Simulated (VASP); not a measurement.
Wanted: the native input for a VASP 6.6.1 run.

```yaml
Task: single point
Functional: PBE
Dispersion: D3(BJ)
Potentials_or_basis: VASP PAW PBE potentials, release 64 (Al, Cu)
Cutoff: 520 eV
k_mesh: 5 × 4 × 1
Occupations: gaussian, width 0.1 eV
Spin: no spin polarisation
Dipole_correction: yes
Further_INCAR_settings: LREAL = Auto; ALGO = Normal; EDIFF = 1e-06; NBANDS = 44
```

The structure of Al16Cu lies in POSCAR:

```
Al16Cu
1.0
    5.6324246412      0.0000000000      0.0000000000
    0.0000000000      7.9654513166      0.0000000000
    0.0000000000      0.0000000000     21.2293510975
Al Cu
16 1
Direct
    0.2500000000      0.2500000000      0.1884183827
    0.2500000000      0.7500000000      0.1884183827
    0.7500000000      0.2500000000      0.1884183827
    0.7500000000      0.7500000000      0.1884183827
    0.0000000000      0.0000000000      0.2547466541
    0.0000000000      0.5000000000      0.2547466541
    0.5000000000      0.0000000000      0.2547466541
    0.5000000000      0.5000000000      0.2547466541
    0.2500000000      0.2500000000      0.3240951258
    0.2500000000      0.7500000000      0.3240951258
    0.7500000000      0.2500000000      0.3240951258
    0.7500000000      0.7500000000      0.3240951258
    0.0000000000      0.0000000000      0.3876402562
    0.0000000000      0.5000000000      0.3876402562
    0.5000000000      0.0000000000      0.3876402562
    0.5000000000      0.5000000000      0.3876402562
    0.0833333333      0.1875000000      0.4912703667
```

The input as run:

INCAR

```
SYSTEM = Al16Cu
PREC = Accurate
ENCUT = 520
EDIFF = 1E-6
ISMEAR = 0
SIGMA = 0.1
LREAL = Auto
LASPH = .True.
NELM = 60
ALGO = Normal
ISIF = 2
LWAVE = .False.
LCHARG = .False.
LDIPOL = .True.
IDIPOL = 3
DIPOL = 0.5 0.5 0.301
GGA = PE
IVDW = 12
NBANDS = 44
```

KPOINTS

```
regular mesh
0
Gamma
  5 4 1
  0 0 0
```

Potentials or basis: VASP PAW PBE potentials, release 64 (Al, Cu).

Launch:

```bash
$ cat potpaw_PBE.64/Al/POTCAR potpaw_PBE.64/Cu/POTCAR > POTCAR
$ mpirun -np 1 vasp_std > vasp.out
```

It gave:

| Quantity | Value |
| --- | --- |
| Largest force | 1.356 eV/Å |
| Band gap on the k mesh | zero (an odd number of electrons rules out a gap without spin polarisation) |
| Dispersion energy per atom | -0.212 eV |

Wall time 23 min on 1 thread of Intel(R) Xeon(R) Platinum 8488C (Sapphire Rapids), with other jobs on the host, peak memory 0.91 GiB.
